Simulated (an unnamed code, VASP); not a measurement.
## C12N in VASP and in the unnamed code

The input INCAR:

```
SYSTEM = C12N
PREC = Accurate ; ENCUT = 520
EDIFF = 1E-6 ; ISMEAR = 0
SIGMA = 0.05 ; LREAL = Auto
LASPH = .True. ; NELM = 60
ALGO = Normal ; ISIF = 2
LWAVE = .False. ; LCHARG = .True.
LDIPOL = .True. ; IDIPOL = 3
DIPOL = 0.5 0.5 0.293 ; GGA = PE
IVDW = 12 ; LELF = .True.
LVHAR = .True. ; LVACPOTAV = .True.
NBANDS = 72
```

File KPOINTS:

```
regular mesh
0
Gamma
  6 4 1
  0 0 0
```

File POSCAR:

```
C12N
1.0
    4.9311586502      0.0000000000      0.0000000000
   -2.4655793251      6.7895556517      0.0000000000
    0.0000000000      0.0000000000     23.7359273492
C N
24 2
Direct
    0.2500000000      0.0000000000      0.1685209068
    0.2500000000      0.5000000000      0.1685209068
    0.7500000000      0.0000000000      0.1685209068
    0.7500000000      0.5000000000      0.1685209068
    0.0000000000      0.0000000000      0.1984798698
    0.0000000000      0.5000000000      0.1984798698
    0.5000000000      0.0000000000      0.1984798698
    0.5000000000      0.5000000000      0.1984798698
    0.0000000000      0.0000000000      0.2584325666
    0.0000000000      0.5000000000      0.2584325666
    0.5000000000      0.0000000000      0.2584325666
    0.5000000000      0.5000000000      0.2584325666
    0.2500000000      0.0000000000      0.2876706604
    0.2500000000      0.5000000000      0.2876706604
    0.7500000000      0.0000000000      0.2876706604
    0.7500000000      0.5000000000      0.2876706604
    0.2500000000      0.0000000000      0.3504208151
    0.2500000000      0.5000000000      0.3504208151
    0.7500000000      0.0000000000      0.3504208151
    0.7500000000      0.5000000000      0.3504208151
    0.0000000000      0.0000000000      0.3764726449
    0.0000000000      0.5000000000      0.3764726449
    0.5000000000      0.0000000000      0.3764726449
    0.5000000000      0.5000000000      0.3764726449
    0.0000000000      0.2500000000      0.5070763477
    0.0000000000      0.2500000000      0.5534195970
```

Input for the unnamed code:

```yaml
crystal:
  lattice:
    - [4.9311586502, 0.0, 0.0]
    - [-2.4655793251, 6.7895556517, 0.0]
    - [0.0, 0.0, 23.7359273492]
  atoms:
    - { symbol: C, position: [0.25, 0.0, 0.1685209068] }
    - { symbol: C, position: [0.25, 0.5, 0.1685209068] }
    - { symbol: C, position: [0.75, 0.0, 0.1685209068] }
    - { symbol: C, position: [0.75, 0.5, 0.1685209068] }
    - { symbol: C, position: [0.0, 0.0, 0.1984798698] }
    - { symbol: C, position: [0.0, 0.5, 0.1984798698] }
    - { symbol: C, position: [0.5, 0.0, 0.1984798698] }
    - { symbol: C, position: [0.5, 0.5, 0.1984798698] }
    - { symbol: C, position: [0.0, 0.0, 0.2584325666] }
    - { symbol: C, position: [0.0, 0.5, 0.2584325666] }
    - { symbol: C, position: [0.5, 0.0, 0.2584325666] }
    - { symbol: C, position: [0.5, 0.5, 0.2584325666] }
    - { symbol: C, position: [0.25, 0.0, 0.2876706604] }
    - { symbol: C, position: [0.25, 0.5, 0.2876706604] }
    - { symbol: C, position: [0.75, 0.0, 0.2876706604] }
    - { symbol: C, position: [0.75, 0.5, 0.2876706604] }
    - { symbol: C, position: [0.25, 0.0, 0.3504208151] }
    - { symbol: C, position: [0.25, 0.5, 0.3504208151] }
    - { symbol: C, position: [0.75, 0.0, 0.3504208151] }
    - { symbol: C, position: [0.75, 0.5, 0.3504208151] }
    - { symbol: C, position: [0.0, 0.0, 0.3764726449] }
    - { symbol: C, position: [0.0, 0.5, 0.3764726449] }
    - { symbol: C, position: [0.5, 0.0, 0.3764726449] }
    - { symbol: C, position: [0.5, 0.5, 0.3764726449] }
    - { symbol: "N", position: [0.0, 0.25, 0.5070763477] }
    - { symbol: "N", position: [0.0, 0.25, 0.553419597] }
basis:
  ecutwfc: 420
kpoints:
  mp_grid: { grid: [6, 4, 1] }
hamiltonian:
  xc: pbe
  pseudopotentials: { kind: paw, paw: { folder: soft_1 } }
  dispersion: d3bj
scf:
  occupations: { method: gaussian, width: 0.05 }
output:
  forces: true
  eigenvalues: true
efield:
  axis: 3
  dipole_correction: true
  ramp_width: 0.04
```

Alike in both runs: task single point; functional PBE; dispersion D3(BJ); k mesh 6 × 4 × 1; occupations gaussian, width 0.05 eV; no spin polarisation.

```csv
,VASP,unnamed code
version,VASP 6.6.1,unnamed code
potentials or method,"VASP PAW PBE potentials, release 64 (C, N)","scalar-relativistic, plane waves, PAW"
plane-wave cutoff (eV),520,420
valence electrons in the cell,106,106
```

```tsv
	VASP	unnamed code	unnamed code less VASP
gap on the k mesh at the Fermi level (eV)	none	none	-
rms of the force components (eV/Å)	1.009	0.952	-0.0562
work function, face that differs most (eV)	6.94	6.94	+0.004
```

Atom by atom the forces differ by 0.288 eV/Å (rms over components). A gap of «none» marks a metal or a gap that the smearing closes.

Noted on VASP's run: the standard files for N, O and F lose accuracy on very short bonds.

Cost of the runs:

|  | VASP | unnamed code |
| --- | --- | --- |
| wall time | not given | 58 s |
| run on | 1 core | 2 threads |
| processor | Intel Xeon 6975P-C (Granite Rapids) | Arm Neoverse V1 |
| launch command | `mpirun -np 1 vasp_std > vasp.out` | `dft run input.yaml --threads 2 --pin off --max-ram 6144MiB --backend cpu --events-out ev --progress --plain --runs-dir out` |

Each run was timed once on a shared host, so it is rough. A run may also have computed things that aren't shown. The unnamed code was a development build.
